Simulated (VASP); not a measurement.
# ZrH5 (P-3m1) in VASP: a series of runs

The runs below take ZrH5 through single point, with PBE.

Everything below comes from runs of VASP 6.6.1. Logs are shortened: lines on timing, memory, paths and dates and some standing lists are left out, and cuts for length are marked.

## (1) The cell of the first run

It takes space group P-3m1 (No. 164, trigonal). Conventional cell: a = 3.220 Å, b = 3.220 Å, c = 15.470 Å, α = 90.00°, β = 90.00°, γ = 120.00°. Within 2.7 Å of Zr (site symmetry 3m) lie 7 H at 2.05 to 2.10 Å. H (site symmetry 3m) has 1 H at 0.75 Å within 1.0 Å. H (site symmetry 3m) has 1 H at 0.75 Å within 1.0 Å. H (site symmetry 3m) has 1 H at 0.75 Å within 1.0 Å. Within 2.7 Å of H (site symmetry 3m) lie 4 Zr at 2.05 to 2.09 Å and 6 H at 2.22 to 2.61 Å. H (site symmetry 3m) has 3 Zr at 2.10 Å and 3 H at 2.61 Å within 2.8 Å.

## (2) Single point, PBE

INCAR reads:

```
PREC = Accurate
ENCUT = 520
EDIFF = 1E-7
ISMEAR = 0
SIGMA = 0.2
LREAL = False
LASPH = True
NELM = 100
ALGO = Normal
ISIF = 2
LWAVE = False
LCHARG = True
GGA = PE
LELF = True
LVHAR = True
NBANDS = 29
```

KPOINTS reads:

```
Automatic mesh
0
Gamma
  5 5 2
```

POSCAR reads:

```
ZrH5
1.0
    3.2196869764      0.0000000000      0.0000000000
   -1.6098434882      2.7883307138      0.0000000000
    0.0000000000      0.0000000000     15.4699227327
Zr H
2 10
Direct
    0.3333333333      0.6666666667      0.0954669417
    0.6666666667      0.3333333333      0.9045330583
    0.6666666667      0.3333333333      0.6872753408
    0.6666666667      0.3333333333      0.6387494566
    0.0000000000      0.0000000000      0.4757710175
    0.0000000000      0.0000000000      0.5242289825
    0.3333333333      0.6666666667      0.3127246592
    0.3333333333      0.6666666667      0.3612505434
    0.3333333333      0.6666666667      0.9605561554
    0.0000000000      0.0000000000      0.1582807971
    0.6666666667      0.3333333333      0.0394438446
    0.0000000000      0.0000000000      0.8417192029
```

Potentials or basis: VASP PAW PBE potentials, release 64 (Zr_sv, H).

Command:

```console
cat potpaw_PBE.64/Zr_sv/POTCAR potpaw_PBE.64/H/POTCAR > POTCAR
mpirun -np 1 vasp_std > vasp.out
```

OUTCAR:

```text
PREC = Accurate
   ENCUT = 520
   EDIFF = 1E-7
   ISMEAR = 0
   LREAL = False
   LASPH = True
   NELM = 100
   ISIF = 2
   GGA = PE

 ion  position               nearest neighbor table
   1  0.333  0.667  0.095-  11 2.05  11 2.05  11 2.05   9 2.09  10 2.10  10 2.10  10 2.10   2 3.49
                             2 3.49   2 3.49
   2  0.667  0.333  0.905-   9 2.05   9 2.05   9 2.05  11 2.09  12 2.10  12 2.10  12 2.10   1 3.49
                             1 3.49   1 3.49
   3  0.667  0.333  0.687-   4 0.75
   4  0.667  0.333  0.639-   3 0.75
   5  0.000  0.000  0.476-   6 0.75
   6  0.000  0.000  0.524-   5 0.75
   7  0.333  0.667  0.313-   8 0.75
   8  0.333  0.667  0.361-   7 0.75
   9  0.333  0.667  0.961-   2 2.05   2 2.05   2 2.05   1 2.09
  10  0.000  0.000  0.158-   1 2.10   1 2.10   1 2.10
  11  0.667  0.333  0.039-   1 2.05   1 2.05   1 2.05   2 2.09
  12  0.000  0.000  0.842-   2 2.10   2 2.10   2 2.10

  LATTYP: Found a hexagonal cell.
 ALAT       =     3.2196869764
 C/A-ratio  =     4.8047909148

  Lattice vectors:

 A1 = (   3.2196869764,   0.0000000000,   0.0000000000)
 A2 = (  -1.6098434882,   2.7883307138,   0.0000000000)
 A3 = (   0.0000000000,   0.0000000000,  15.4699227327)

Analysis of symmetry for initial positions (statically):
=====================================================================
 Subroutine PRICEL returns:
 Original cell was already a primitive cell.

 Routine SETGRP: Setting up the symmetry group for a
 hexagonal supercell.

 Subroutine GETGRP returns: Found 12 space group operations
 (whereof 12 operations were pure point group operations)
 out of a pool of 24 trial point group operations.

The static configuration has the point symmetry D_3d.

Analysis of symmetry for dynamics (positions and initial velocities):
=====================================================================
 Subroutine PRICEL returns:
 Original cell was already a primitive cell.

 Routine SETGRP: Setting up the symmetry group for a
 hexagonal supercell.

 Subroutine GETGRP returns: Found 12 space group operations
 (whereof 12 operations were pure point group operations)
 out of a pool of 24 trial point group operations.

The dynamic configuration has the point symmetry D_3d.

 Subroutine INISYM returns: Found 12 space group operations
 (whereof 12 operations are pure point group operations),
 and found     1 'primitive' translations

----------------------------------------------------------------------------------------

                                     Primitive cell

  volume of cell :     138.8820

  direct lattice vectors                    reciprocal lattice vectors
     3.219686976  0.000000000  0.000000000     0.310589199  0.179318758  0.000000000
    -1.609843488  2.788330714  0.000000000     0.000000000  0.358637516  0.000000000
     0.000000000  0.000000000 15.469922733     0.000000000  0.000000000  0.064641564

  length of vectors
     3.219686976  3.219686976 15.469922733     0.358637516  0.358637516  0.064641564

  position of ions in fractional coordinates (direct lattice)
     0.333333333  0.666666667  0.095466942
     0.666666667  0.333333333  0.904533058
     0.666666667  0.333333333  0.687275341
     0.666666667  0.333333333  0.638749457
     0.000000000  0.000000000  0.475771018
     0.000000000  0.000000000  0.524228982
     0.333333333  0.666666667  0.312724659
     0.333333333  0.666666667  0.361250543
     0.333333333  0.666666667  0.960556155
     0.000000000  0.000000000  0.158280797
     0.666666667  0.333333333  0.039443845
     0.000000000  0.000000000  0.841719203

  ion indices of the primitive-cell ions
   primitive index   ion index
                 1           1
                 2           2
                 3           3
                 4           4
                 5           5
                 6           6
                 7           7
                 8           8
                 9           9
                10          10
                11          11
                12          12

----------------------------------------------------------------------------------------

 KPOINTS: Automatic mesh

Automatic generation of k-mesh.
 Grid dimensions read from file:
 generate k-points for:    5    5    2

 Generating k-lattice:

  Cartesian coordinates                     Fractional coordinates (reciprocal lattice)
     0.062117840  0.035863752  0.000000000     0.200000000  0.000000000  0.000000000
     0.000000000  0.071727503  0.000000000     0.000000000  0.200000000  0.000000000
     0.000000000  0.000000000  0.032320782     0.000000000  0.000000000  0.500000000

  Length of vectors
     0.071727503  0.071727503  0.032320782

  Shift w.r.t. Gamma in fractional coordinates (k-lattice)
     0.000000000  0.000000000  0.000000000

 Subroutine IBZKPT returns following result:
 ===========================================

 Found     10 irreducible k-points:

 Following reciprocal coordinates:
            Coordinates               Weight
  0.000000  0.000000  0.000000      1.000000
  0.200000  0.000000  0.000000      6.000000
  0.400000 -0.000000  0.000000      6.000000
  0.200000  0.200000  0.000000      6.000000
  0.400000  0.200000  0.000000      6.000000
  0.000000  0.000000  0.500000      1.000000
  0.200000  0.000000  0.500000      6.000000
  0.400000 -0.000000  0.500000      6.000000
  0.200000  0.200000  0.500000      6.000000
  0.400000  0.200000  0.500000      6.000000
   k-points           NKPTS =     10   k-points in BZ     NKDIM =     10   number of bands    NBANDS=     29
   number of dos      NEDOS =    301   number of ions     NIONS =     12
   total plane-waves  NPLWV =  69120
   dimension x,y,z NGX =    24 NGY =   24 NGZ =  120
   dimension x,y,z NGXF=    48 NGYF=   48 NGZF=  240
   ions per type =               2  10
   NGX,Y,Z   is equivalent  to a cutoff of  12.39, 12.39, 12.90 a.u.
   NGXF,Y,Z  is equivalent  to a cutoff of  24.78, 24.78, 25.79 a.u.
 SYSTEM =  unknown system
   PREC   = accura    normal or accurate (medium, high low for compatibility)
   ISTART =      0    job   : 0-new  1-cont  2-samecut
   ICHARG =      2    charge: 1-file 2-atom 10-const
   ISPIN  =      1    spin polarized calculation?
   LNONCOLLINEAR =      F non collinear calculations
   LSORBIT =      F    spin-orbit coupling
   LASPH  =      T    aspherical Exc in radial PAW
   ENCUT  =  520.0 eV  38.22 Ry    6.18 a.u.   5.99  5.99 28.76*2*pi/ulx,y,z
   NELM   =    100;   NELMIN=  2; NELMDL= -5     # of ELM steps
   EDIFF  = 0.1E-06   stopping-criterion for ELM
   LREAL  =      F    real-space projection
   EDIFFG = 0.1E-05   stopping-criterion for IOM
   NSW    =      0    number of steps for IOM
   IBRION =     -1    ionic relax: 0-MD 1-quasi-New 2-CG
   NFREE  =      0    steps in history (QN), initial steepest desc. (CG)
   ISIF   =      2    stress and relaxation
   ISYM   =      2    0-nonsym 1-usesym 2-fastsym
   POTIM  = 0.5000    time-step for ionic-motion
   TEBEG  =    0.0;   TEEND  =   0.0 temperature during run
   PSTRESS=    0.0 pullay stress
   NELECT =      34.0000    total number of electrons
   NUPDOWN=      -1.0000    fix difference up-down
   EMIN   =  10.00;   EMAX   =-10.00  energy-range for DOS
   EFERMI =   0.00;   METHOD = LEGACY
   ISMEAR =     0;   SIGMA  =   0.20  broadening in eV -4-tet -1-fermi 0-gaus
   EFERMI_NEDOS =   21; number of points for ismear=-14 and -15
   IALGO  =     38    algorithm
   IMIX   =      4    mixing-type and parameters
     AMIX     =   0.40;   BMIX     =  1.00
     AMIX_MAG =   1.60;   BMIX_MAG =  1.00
  volume/ion in A,a.u.               =      11.57        78.10
  Fermi-wavevector in a.u.,A,eV,Ry     =   1.024124  1.935313 14.270191  1.048829
  Thomas-Fermi vector in A             =   2.157894
   LORBIT       =      0    0 simple, 1 ext, 2 COOP (PROOUT), +10 PAW based schemes
   GGA     = PE    functional components
   LHFCALC =     F    Hartree Fock is set to
   AEXX    =    0.0000 exact exchange contribution
   IVDW    =     0    specifies the selected vdW correction
   LEPSILON=     F    determine dielectric tensor
   LRPA    =     F    only Hartree local field effects (RPA)
 non-spin polarized calculation
 Gauss-broadening in eV      SIGMA  =   0.20
  energy-cutoff  :      520.00
  volume of cell :      138.88
 maximum number of plane-waves:      3774
 NGX is ok and might be reduce to    24
   NGX = 11   NGY = 11   NGZ = 57

 number of electron      33.9999999 magnetization

 Free energy of the ion-electron system (eV)
  ---------------------------------------------------
  ext. energy  EPLUGINS =         0.00000000
  ---------------------------------------------------
  free energy    TOTEN  =       -53.01613330 eV

  energy without entropy =      -52.98336557  energy(sigma->0) =      -52.99974943

 E-fermi :   1.5029     XC(G=0):  -7.5789

 val. band max:        1.2678496380   @ k =   0.2000   0.0000   0.0000
 cond. band min:       1.6073045887   @ k =   0.4000   0.2000   0.5000
 fundamental gap:      0.3394549507
 Fermi energy:         1.5029390119

 k-point     1 :       0.0000    0.0000    0.0000
  band No.  band energies     occupation
      1     -47.6230      2.00000
      2     -47.5936      2.00000
      3     -25.9928      2.00000
      4     -25.6883      2.00000
      5     -25.2342      2.00000
      6     -25.2342      2.00000
[... 21 lines left out ...]
     28       8.3653      0.00000
     29       8.3883      0.00000

 k-point     2 :       0.2000    0.0000    0.0000
  band No.  band energies     occupation
      1     -47.5883      2.00000
      2     -47.5638      2.00000
      3     -25.9277      2.00000
      4     -25.6781      2.00000
      5     -25.5051      2.00000
      6     -25.4820      2.00000
[... 248 lines left out ...]
 k-point    10 :       0.4000    0.2000    0.5000
  band No.  band energies     occupation
      1     -47.5098      2.00000
      2     -47.5038      2.00000
      3     -25.9379      2.00000
      4     -25.9249      2.00000
      5     -25.6999      2.00000
      6     -25.6683      2.00000
[... 21 lines left out ...]
     28       7.7614      0.00000
     29       8.0461      0.00000

------------------------ aborting loop because EDIFF is reached ----------------------------------------

  FORCE on cell =-STRESS in cart. coord.  units (eV):
  Direction    XX          YY          ZZ          XY          YZ          ZX
  --------------------------------------------------------------------------------------
  -------------------------------------------------------------------------------------
  Total       -0.0571629     -0.0571629      0.1977635      0.0000000     -0.0000000      0.0000000
  in kB       -0.6594451     -0.6594451      2.2814486      0.0000000     -0.0000000      0.0000000
  external PRESSURE =       0.3208528 kB  Pullay stress =       0.0000000 kB

 VOLUME and BASIS-vectors are now :
 -----------------------------------------------------------------------------
  energy-cutoff  :      520.00
  volume of cell :      138.88
      direct lattice vectors                 reciprocal lattice vectors
     3.219686976  0.000000000  0.000000000     0.310589199  0.179318758  0.000000000
    -1.609843488  2.788330714  0.000000000     0.000000000  0.358637516  0.000000000
     0.000000000  0.000000000 15.469922733     0.000000000  0.000000000  0.064641564

 POSITION                                       TOTAL-FORCE (eV/Angst)
 -----------------------------------------------------------------------------------
     -0.00000      1.85889      1.47687        -0.000000     -0.000000     -0.007680
      1.60984      0.92944     13.99306         0.000000      0.000000      0.007680
      1.60984      0.92944     10.63210         0.000000      0.000000     -0.006995
      1.60984      0.92944      9.88140         0.000000     -0.000000      0.008031
      0.00000      0.00000      7.36014         0.000000     -0.000000      0.009066
      0.00000      0.00000      8.10978         0.000000      0.000000     -0.009066
     -0.00000      1.85889      4.83783         0.000000     -0.000000      0.006995
     -0.00000      1.85889      5.58852        -0.000000      0.000000     -0.008031
     -0.00000      1.85889     14.85973         0.000000      0.000000      0.009050
      0.00000      0.00000      2.44859         0.000000     -0.000000      0.007025
      1.60984      0.92944      0.61019         0.000000      0.000000     -0.009050
      0.00000      0.00000     13.02133         0.000000      0.000000     -0.007025
 -----------------------------------------------------------------------------------
    total drift:                               -0.000000      0.000000      0.000000

  FREE ENERGIE OF THE ION-ELECTRON SYSTEM (eV)
  ---------------------------------------------------
  free  energy   TOTEN  =       -53.0161332965 eV

  energy  without entropy=      -52.9833655688  energy(sigma->0) =      -52.99974943
```

Run time: 94 s. Hardware: 1 thread of Intel Xeon 8259CL, shared host; peak memory 0.25 GiB.

What came out:

```
Free energy            : -53.0161 eV
Pressure               : 0.0 GPa
Largest force          : 0.009 eV/Å
Band gap on the k mesh : zero (bands 17 and 18 overlap by 0.42 eV)
```

Forces on the atoms (eV/Å):
```
Zr   0.000  0.000 -0.008
Zr   0.000  0.000  0.008
H    0.000  0.000 -0.007
H    0.000  0.000  0.008
H    0.000  0.000  0.009
H    0.000  0.000 -0.009
H    0.000  0.000  0.007
H    0.000  0.000 -0.008
H    0.000  0.000  0.009
H    0.000  0.000  0.007
H    0.000  0.000 -0.009
H    0.000  0.000 -0.007
```

Caveat: the k points lie up to 0.45 Å⁻¹ apart.

## (3) Single point, PBE

This run uses another cell than the first one, of 13.02 Å³/atom.

INCAR reads:

```
PREC = Accurate
ENCUT = 520
EDIFF = 1E-7
ISMEAR = 0
SIGMA = 0.1
LREAL = False
LASPH = True
NELM = 80
ALGO = Normal
ISIF = 2
LWAVE = False
LCHARG = False
GGA = PE
NBANDS = 29
```

KPOINTS reads:

```
regular mesh
0
Gamma
  12 12 2
```

POSCAR reads:

```
ZrH5
1.0
    3.2134127290      0.0000000000      0.0000000000
   -1.6067063645      2.7828970561      0.0000000000
    0.0000000000      0.0000000000     17.4736201066
Zr H
2 10
Direct
    0.3333333333      0.6666666667      0.0848577582
    0.6666666667      0.3333333333      0.9151422418
    0.6666666667      0.3333333333      0.6878739636
    0.6666666667      0.3333333333      0.6449617279
    0.0000000000      0.0000000000      0.4785509019
    0.0000000000      0.0000000000      0.5214490981
    0.3333333333      0.6666666667      0.3121260364
    0.3333333333      0.6666666667      0.3550382721
    0.3333333333      0.6666666667      0.9653498302
    0.0000000000      0.0000000000      0.1413805871
    0.6666666667      0.3333333333      0.0346501698
    0.0000000000      0.0000000000      0.8586194129
```

Potentials or basis: VASP PAW PBE potentials, release 64 (Zr_sv, H).

Command:

```console
cat potpaw_PBE.64/Zr_sv/POTCAR potpaw_PBE.64/H/POTCAR > POTCAR
mpirun -np 1 vasp_std > vasp.out
```

OUTCAR:

```text
PREC = Accurate
   ENCUT = 520
   EDIFF = 1E-7
   ISMEAR = 0
   LREAL = False
   LASPH = True
   NELM = 80
   ISIF = 2
   GGA = PE

 ion  position               nearest neighbor table
   1  0.333  0.667  0.085-  11 2.05  11 2.05  11 2.05   9 2.09  10 2.10  10 2.10  10 2.10   2 3.50
                             2 3.50   2 3.50
   2  0.667  0.333  0.915-   9 2.05   9 2.05   9 2.05  11 2.09  12 2.10  12 2.10  12 2.10   1 3.50
                             1 3.50   1 3.50
   3  0.667  0.333  0.688-   4 0.75
[... 1000 lines left out ...]
  external PRESSURE =      -1.1534973 kB  Pullay stress =       0.0000000 kB

 VOLUME and BASIS-vectors are now :
 -----------------------------------------------------------------------------
  energy-cutoff  :      520.00
  volume of cell :      156.26
      direct lattice vectors                 reciprocal lattice vectors
     3.213412729  0.000000000  0.000000000     0.311195630  0.179668881  0.000000000
    -1.606706364  2.782897056  0.000000000     0.000000000  0.359337762  0.000000000
     0.000000000  0.000000000 17.473620107     0.000000000  0.000000000  0.057229126

 POSITION                                       TOTAL-FORCE (eV/Angst)
 -----------------------------------------------------------------------------------
     -0.00000      1.85526      1.48277         0.000000     -0.000000      0.006353
      1.60671      0.92763     15.99085         0.000000      0.000000     -0.006353
      1.60671      0.92763     12.01965        -0.000000      0.000000     -0.008805
      1.60671      0.92763     11.26982        -0.000000      0.000000      0.009246
      0.00000      0.00000      8.36202        -0.000000      0.000000      0.009098
      0.00000      0.00000      9.11160        -0.000000      0.000000     -0.009098
     -0.00000      1.85526      5.45397        -0.000000     -0.000000      0.008805
     -0.00000      1.85526      6.20380        -0.000000     -0.000000     -0.009246
     -0.00000      1.85526     16.86816        -0.000000      0.000000      0.002347
      0.00000      0.00000      2.47043        -0.000000     -0.000000      0.004687
      1.60671      0.92763      0.60546        -0.000000     -0.000000     -0.002347
      0.00000      0.00000     15.00319        -0.000000      0.000000     -0.004687
 -----------------------------------------------------------------------------------
    total drift:                                0.000000     -0.000000     -0.000000

  FREE ENERGIE OF THE ION-ELECTRON SYSTEM (eV)
  ---------------------------------------------------
  free  energy   TOTEN  =       -53.0498285391 eV

  energy  without entropy=      -53.0419287602  energy(sigma->0) =      -53.04587865
```

stdout:

```text
POSCAR found type information on POSCAR ZrH
 POSCAR found :  2 types and      12 ions
 scaLAPACK will be used
 LDA part: xc-table for (Slater+PW92), standard interpolation
 POSCAR, INCAR and KPOINTS ok, starting setup
 FFT: planning ... GRIDC
 FFT: planning ... GRID_SOFT
 FFT: planning ... GRID
 WAVECAR not read
 entering main loop
```

Run time: 5.6 min. Hardware: 1 thread of Intel Xeon 8259CL, shared host; peak memory 0.36 GiB.

What came out:

| Quantity | Value |
| --- | --- |
| Free energy | -53.0498 eV |
| Pressure | -0.1 GPa |
| Largest force | 0.009 eV/Å |
| Band gap on the k mesh | zero (bands 17 and 18 overlap by 0.73 eV) |

Forces in eV/Å, atoms in the order of the input:
```
Zr   0.000  0.000  0.006
Zr   0.000  0.000 -0.006
H    0.000  0.000 -0.009
H    0.000  0.000  0.009
H    0.000  0.000  0.009
H    0.000  0.000 -0.009
H    0.000  0.000  0.009
H    0.000  0.000 -0.009
H    0.000  0.000  0.002
H    0.000  0.000  0.005
H    0.000  0.000 -0.002
H    0.000  0.000 -0.005
```

Levels at points of the mesh, in eV from the Fermi level:
| k point | band 14 | band 15 | band 16 | band 17 | band 18 | band 19 | band 20 | band 21 |
| --- | --- | --- | --- | --- | --- | --- | --- | --- |
| (0.00, 0.00, 0.00) | -4.31 | -3.21 | -0.68 | 0.57 | 0.57 | 0.60 | 0.60 | 2.47 |
| (0.50, 0.00, 0.00) | -3.85 | -3.79 | -2.44 | -1.11 | 1.20 | 2.09 | 2.40 | 2.84 |
| (0.00, 0.00, 0.50) | -4.31 | -3.20 | -0.68 | 0.57 | 0.57 | 0.60 | 0.60 | 2.72 |
| (0.50, 0.00, 0.50) | -3.85 | -3.79 | -2.44 | -1.11 | 1.20 | 2.09 | 2.40 | 2.84 |

The gap in the log of VASP goes by the Fermi energy; the results here count the filled bands.